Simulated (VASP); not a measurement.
# Sr (P6_3/mmc) in VASP: notebook, part 2 of 2

VASP 6.6.1. Earlier steps stand in the parts before.

### 3 Single point, r2SCAN

This run uses another cell than the first one, of 56.79 Å³/atom.

POSCAR reads:

```
Sr
1.0
    4.2980144007      0.0000000000      0.0000000000
   -2.1490072003      3.7221896568      0.0000000000
    0.0000000000      0.0000000000      7.1001499903
Sr
2
Direct
    0.3333333333      0.6666666667      0.2500000000
    0.6666666667      0.3333333333      0.7500000000
```

INCAR.step1 reads:

```
ALGO = Normal
EDIFF = 1E-4
ENCUT = 520
GGA = PE
ISMEAR = 0
LASPH = T
LCHARG = F
LREAL = F
LWAVE = T
NBANDS = 17
NELM = 80
PREC = Accurate
SIGMA = 0.1
```

INCAR.step2 reads:

```
ALGO = Normal
EDIFF = 1E-7
ENCUT = 520
ISIF = 2
ISMEAR = 0
ISTART = 1
LASPH = T
LCHARG = F
LMIXTAU = T
LREAL = F
LWAVE = F
METAGGA = R2SCAN
NBANDS = 17
NELM = 80
PREC = Accurate
SIGMA = 0.1
```

KPOINTS reads:

```
k-points
0
Gamma
  12 12 6
```

Potentials or basis: VASP PAW PBE potentials, release 64 (Sr_sv).

Launch:

```console
cat potpaw_PBE.64/Sr_sv/POTCAR > POTCAR
cp INCAR.step1 INCAR
mpirun -np 1 vasp_std > vasp.out
cp INCAR.step2 INCAR
mpirun -np 1 vasp_std > vasp.out
```

OUTCAR:

```text
EDIFF = 1E-7
   ENCUT = 520
   ISIF = 2
   ISMEAR = 0
   ISTART = 1
   LASPH = T
   LREAL = F
   METAGGA = R2SCAN
   NELM = 80
   PREC = Accurate

 ion  position               nearest neighbor table
   1  0.333  0.667  0.250-   2 4.33   2 4.33   2 4.33   2 4.33   2 4.33   2 4.33
   2  0.667  0.333  0.750-   1 4.33   1 4.33   1 4.33   1 4.33   1 4.33   1 4.33

  LATTYP: Found a hexagonal cell.
 ALAT       =     4.2980144007
 C/A-ratio  =     1.6519604935

  Lattice vectors:

 A1 = (   4.2980144007,   0.0000000000,   0.0000000000)
 A2 = (  -2.1490072003,   3.7221896568,   0.0000000000)
 A3 = (   0.0000000000,   0.0000000000,   7.1001499903)

Analysis of symmetry for initial positions (statically):
=====================================================================
 Subroutine PRICEL returns:
 Original cell was already a primitive cell.

 Routine SETGRP: Setting up the symmetry group for a
 hexagonal supercell.

 Subroutine GETGRP returns: Found 24 space group operations
 (whereof 12 operations were pure point group operations)
 out of a pool of 24 trial point group operations.

The static configuration has the point symmetry D_3d.
[... 163 lines left out ...]

 E-fermi :   1.5255     XC(G=0):  -7.6932

 val. band max:        1.5158768559   @ k =   0.2500   0.0833   0.0000
 cond. band min:       1.5282856857   @ k =   0.3333   0.1667   0.0000
 fundamental gap:      0.0124088297
 Fermi energy:         1.5254798441

 k-point     1 :       0.0000    0.0000    0.0000
  band No.  band energies     occupation
      1     -36.5834      2.00000
      2     -36.5710      2.00000
      3     -18.0181      2.00000
      4     -17.8733      2.00000
      5     -17.8733      2.00000
      6     -17.8500      2.00000
[... 457 lines left out ...]
      4     -17.9661      2.00000
      5     -17.9445      2.00000
      6     -17.9029      2.00000
[... 9 lines left out ...]
     16       5.3199      0.00000
     17       5.4144      0.00000

 [... further k-points ...]

------------------------ aborting loop because EDIFF is reached ----------------------------------------

  FORCE on cell =-STRESS in cart. coord.  units (eV):
  Direction    XX          YY          ZZ          XY          YZ          ZX
  --------------------------------------------------------------------------------------
  -------------------------------------------------------------------------------------
  Total        0.0604110      0.0604110      0.0783253      0.0000000      0.0000000      0.0000000
  in kB        0.8521045      0.8521045      1.1047879      0.0000000      0.0000000      0.0000000
  external PRESSURE =       0.9363323 kB  Pullay stress =       0.0000000 kB

 VOLUME and BASIS-vectors are now :
 -----------------------------------------------------------------------------
  energy-cutoff  :      520.00
  volume of cell :      113.59
      direct lattice vectors                 reciprocal lattice vectors
     4.298014401  0.000000000  0.000000000     0.232665577  0.134329533  0.000000000
    -2.149007200  3.722189657  0.000000000     0.000000000  0.268659067  0.000000000
     0.000000000  0.000000000  7.100149990     0.000000000  0.000000000  0.140842095

 POSITION                                       TOTAL-FORCE (eV/Angst)
 -----------------------------------------------------------------------------------
     -0.00000      2.48146      1.77504        -0.000000     -0.000000      0.000000
      2.14901      1.24073      5.32511         0.000000      0.000000      0.000000
 -----------------------------------------------------------------------------------
    total drift:                               -0.000000      0.000000     -0.000000

  FREE ENERGIE OF THE ION-ELECTRON SYSTEM (eV)
  ---------------------------------------------------
  free  energy   TOTEN  =       -30.1970802636 eV

  energy  without entropy=      -30.1867803820  energy(sigma->0) =      -30.19193032
```

OUTCAR.step1:

```text
EDIFF = 1E-4
   ENCUT = 520
   GGA = PE
   ISMEAR = 0
   LASPH = T
[... 704 lines left out ...]
 -----------------------------------------------------------------------------------
     -0.00000      2.48146      1.77504        -0.000000     -0.000000      0.000000
      2.14901      1.24073      5.32511         0.000000      0.000000      0.000000
 -----------------------------------------------------------------------------------
    total drift:                               -0.000000      0.000000     -0.000000

  FREE ENERGIE OF THE ION-ELECTRON SYSTEM (eV)
  ---------------------------------------------------
  free  energy   TOTEN  =        -3.2721403157 eV

  energy  without entropy=       -3.2602344229  energy(sigma->0) =       -3.26618737
```

OSZICAR.step1:

```text
N       E                     dE             d eps       ncg     rms          rms(c)
DAV:   1     0.105996516663E+03    0.10600E+03   -0.93501E+03  2584   0.984E+02
DAV:   2     0.526085104359E+01   -0.10074E+03   -0.99245E+02  3327   0.228E+02
DAV:   3    -0.303369729009E+01   -0.82945E+01   -0.82726E+01  4695   0.462E+01
DAV:   4    -0.326297256140E+01   -0.22928E+00   -0.22905E+00  3584   0.646E+00
DAV:   5    -0.326659270721E+01   -0.36201E-02   -0.36196E-02  4249   0.711E-01    0.157E+01
DAV:   6    -0.326970855072E+01   -0.31158E-02   -0.13825E-02  3357   0.121E+00    0.886E+00
DAV:   7    -0.327201364856E+01   -0.23051E-02   -0.24056E-02  3149   0.158E+00    0.430E-01
DAV:   8    -0.327208415440E+01   -0.70506E-04   -0.31267E-03  4162   0.281E-01    0.142E-01
DAV:   9    -0.327214031567E+01   -0.56161E-04   -0.12509E-04  2774   0.585E-02
   1 F= -.32721403E+01 E0= -.32661874E+01  d E =-.119059E-01
```

Wall time 6.9 min (1 thread of Intel Xeon Platinum 8259CL at 2.50GHz (Skylake/Cascade Lake), shared host); peak memory 0.31 GiB.

What came out:

| Property | Result |
| --- | --- |
| Free energy | -30.1971 eV |
| Pressure | 0.1 GPa |
| Band gap on the k mesh | zero (bands 10 and 11 overlap by 0.38 eV) |

Levels at points of the mesh, in eV from the Fermi level:
```
           k point  band 8  band 9  band 10  band 11  band 12  band 13
(0.00, 0.00, 0.00)  -19.37   -3.82    -1.12    -0.15     2.54     2.59
(0.50, 0.00, 0.00)  -19.40   -1.10    -0.62     0.12     0.33     1.36
(0.00, 0.00, 0.50)  -19.39   -2.87    -2.87     1.39     1.39     2.60
(0.50, 0.00, 0.50)  -19.41   -0.76    -0.76     0.15     0.15     1.48
```

Caveat: the PAW data sets were made with another functional, which shifts forces and pressure a little.
